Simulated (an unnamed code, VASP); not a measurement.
In3As in VASP and in the unnamed code

File INCAR:

```
SYSTEM = In3As
ALGO = Fast
EDIFF = 1E-6
EDIFFG = -0.01
ENCUT = 600
GGA = PE
IBRION = 2
ISIF = 3
ISMEAR = 0
LASPH = .True.
LCHARG = .False.
LREAL = .False.
LWAVE = .False.
NELM = 100
NSW = 100
PREC = Accurate
SIGMA = 0.1
```

KPOINTS

```
k-points
0
Gamma
  6 6 8
  0 0 0
```

Contents of POSCAR:

```
In3As
1.0
    6.6625557636      0.0000000000      0.0000000000
   -3.3312778818      5.7699425454      0.0000000000
    0.0000000000      0.0000000000      5.3477289815
In As
6 2
Direct
    0.8330000000      0.6660000000      0.2500000000
    0.1670000000      0.8330000000      0.7500000000
    0.3340000000      0.1670000000      0.2500000000
    0.1670000000      0.3340000000      0.7500000000
    0.8330000000      0.1670000000      0.2500000000
    0.6660000000      0.8330000000      0.7500000000
    0.3333333333      0.6666666667      0.2500000000
    0.6666666667      0.3333333333      0.7500000000
```

Input for the unnamed code:

```yaml
crystal:
  lattice:
    - [6.6625557636, 0.0, 0.0]
    - [-3.3312778818, 5.7699425454, 0.0]
    - [0.0, 0.0, 5.3477289815]
  atoms:
    - { symbol: In, position: [0.833, 0.666, 0.25] }
    - { symbol: In, position: [0.167, 0.833, 0.75] }
    - { symbol: In, position: [0.334, 0.167, 0.25] }
    - { symbol: In, position: [0.167, 0.334, 0.75] }
    - { symbol: In, position: [0.833, 0.167, 0.25] }
    - { symbol: In, position: [0.666, 0.833, 0.75] }
    - { symbol: As, position: [0.3333333333, 0.6666666667, 0.25] }
    - { symbol: As, position: [0.6666666667, 0.3333333333, 0.75] }
basis:
  ecutwfc: 420
kpoints:
  mp_grid: { grid: [6, 6, 8] }
hamiltonian:
  xc: pbe
scf:
  occupations: { method: gaussian, width: 0.1 }
output:
  forces: true
  stress: true
  eigenvalues: true
relax:
  adjacent_minimum: "off"
  f_tol: 0.01
  max_steps: 80
  cell: { stress_tol: 0.05 }
```

Alike in both runs: task relaxation of cell and atoms; functional PBE; k mesh 6 × 6 × 8; occupations gaussian, width 0.1 eV; no spin polarisation.

```csv
,VASP,unnamed code
version,VASP 6.6.1,unnamed code
potentials or method,"VASP PAW PBE potentials, release 64 (In_d, As)","scalar-relativistic, plane waves, PAW"
plane-wave cutoff (eV),600,420
valence electrons in the cell,88,108
```

VASP gave:

```
gap on the k mesh at the Fermi level, each at its own relaxed structure (eV)  : none
relaxed volume (Å³/atom)                                                      : 25.91
relaxed length of the cell vector where the two differ most in proportion (Å) : 5.155
```

**Question.** Which values does the unnamed code return?

**Answer.** gap on the k mesh at the Fermi level, each at its own relaxed structure (eV): none; relaxed volume (Å³/atom): 25.90; relaxed length of the cell vector where the two differ most in proportion (Å): 5.157.

A gap of «none» marks a metal or a gap that the smearing closes. VASP's potentials hold 88 valence electrons a cell and the unnamed code's 108, so a difference there can come from the potentials and not from the codes.

How long it took:

|  | VASP | unnamed code |
| --- | --- | --- |
| wall time | not given | 114 s |
| run on | 1 core | 1 thread |
| processor | Intel Xeon Platinum 8488C (Sapphire Rapids) | Intel Xeon 6975P-C (Granite Rapids) |
| launch command | `mpirun -np 1 vasp_std > vasp.out` | `dft run input.yaml --threads 1 --pin off --max-ram 2560MiB --backend cpu --events-out ev --progress --plain --runs-dir out` |

Each time is that of a single run on a shared host, so it is rough. The unnamed code's time covers its whole relaxation, of 6 steps. The unnamed code was a development build. These times show the scale of the cost.
